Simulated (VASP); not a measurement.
Co, 6 atoms in the cell. The structure is hexagonal, space group P6_3/mmc (No. 194). Conventional cell: a = 2.491 Å, b = 2.491 Å, c = 4.031 Å, α = 90.00°, β = 90.00°, γ = 120.00°. Co (site symmetry -6m2) has 12 Co at 2.48 to 2.49 Å within 3.3 Å. 

```yaml
Program: VASP 6.6.1
Task: single point
Functional: PBE
Potentials_or_basis: VASP PAW PBE potentials, release 64 (Co)
Cutoff: 600 eV
k_mesh: 6 × 6 × 6
Occupations: gaussian, width 0.1 eV
Spin: collinear spin, ferromagnetic start
Starting_moments: "[1.84, 1.84, 1.84, 1.84, 1.84, 1.84] μB"
Dipole_correction: no
Further_INCAR_settings: ALGO = Normal; EDIFF = 1e-06; NBANDS = 40
```

Potentials or basis: VASP PAW PBE potentials, release 64 (Co).

Launch:

```sh
$ cat potpaw_PBE.64/Co/POTCAR > POTCAR
$ mpirun -np 1 vasp_std > vasp.out
```

Hardware: 1 thread of Oxide Virtual Turin-like Processor, with other jobs on the host.

**Question.** How long does it take, and how much memory?

**Answer.** Run time: 3.9 min on 1 thread of Oxide Virtual Turin-like Processor (shared host), peak memory 0.26 GiB. Counts: scf iterations 14, k points 28.
